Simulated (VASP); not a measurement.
Set up this calculation in VASP 6.6.1, as the native input.

```
Task                   : single point
Functional             : r2SCAN
Potentials or basis    : VASP PAW PBE potentials, release 64 (Co)
Cutoff                 : 520 eV
k mesh                 : 18 × 18 × 18
Occupations            : fermi-dirac, width 0.1 eV
Spin                   : no spin polarisation
Dipole correction      : no
Further INCAR settings : ALGO = Normal; EDIFF = 1e-07; NBANDS = 10
```

The system is Co.

```
CELL_PARAMETERS angstrom
0.00000 1.75177 1.75177
1.75177 0.00000 1.75177
1.75177 1.75177 0.00000
ATOMIC_POSITIONS crystal
Co 0.00000 0.00000 0.00000
```

This isn't the form of Co at room conditions, which is hcp.

One way to write it, as run:

POSCAR

```
Co
1.0
    0.0000000000      1.7517737309      1.7517737309
    1.7517737309      0.0000000000      1.7517737309
    1.7517737309      1.7517737309      0.0000000000
Co
1
Direct
    0.0000000000      0.0000000000      0.0000000000
```

INCAR.step1

```
SYSTEM = Co
PREC     = Accurate       ! precision mode
ENCUT    = 520            ! plane-wave cutoff, eV
ISMEAR   = -1             ! smearing method
SIGMA    = 0.1            ! smearing width, eV
LREAL    = .False.        ! projectors in reciprocal space
LASPH    = .True.         ! aspherical terms in the spheres
NELM     = 80             ! most SCF steps
NBANDS   = 10             ! bands
GGA      = PE             ! functional
ALGO     = Normal         ! electronic algorithm
EDIFF    = 1E-4           ! SCF threshold, eV
LWAVE    = .True.         ! write WAVECAR
LCHARG   = .False.        ! write CHGCAR
```

INCAR.step2

```
SYSTEM = Co
PREC     = Accurate       ! precision mode
ENCUT    = 520            ! plane-wave cutoff, eV
EDIFF    = 1E-7           ! SCF threshold, eV
ISMEAR   = -1             ! smearing method
SIGMA    = 0.1            ! smearing width, eV
LREAL    = .False.        ! projectors in reciprocal space
LASPH    = .True.         ! aspherical terms in the spheres
NELM     = 80             ! most SCF steps
ALGO     = Normal         ! electronic algorithm
ISIF     = 2              ! what is computed and relaxed
LWAVE    = .False.        ! write WAVECAR
LCHARG   = .False.        ! write CHGCAR
METAGGA  = R2SCAN         ! meta-GGA
LMIXTAU  = .True.       
NBANDS   = 10             ! bands
ISTART   = 1
```

KPOINTS

```
Automatic mesh
0
Gamma
  18 18 18
  0 0 0
```

Potentials or basis: VASP PAW PBE potentials, release 64 (Co).

Run with:

```sh
$ cat potpaw_PBE.64/Co/POTCAR > POTCAR
$ cp INCAR.step1 INCAR
$ mpirun -np 1 vasp_std > vasp.out
$ cp INCAR.step2 INCAR
$ mpirun -np 1 vasp_std > vasp.out
```

It gave:

The pressure is -17.8 GPa and the band gap on the k mesh is zero (an odd number of electrons rules out a gap without spin polarisation).

Caveat: the cell stands under tension; the PAW data sets were made with another functional, which shifts forces and pressure a little; the run has no spin polarisation.

Run time: 3.3 min on 1 thread of AMD EPYC 7R13, on a shared host, peak memory 0.11 GiB.
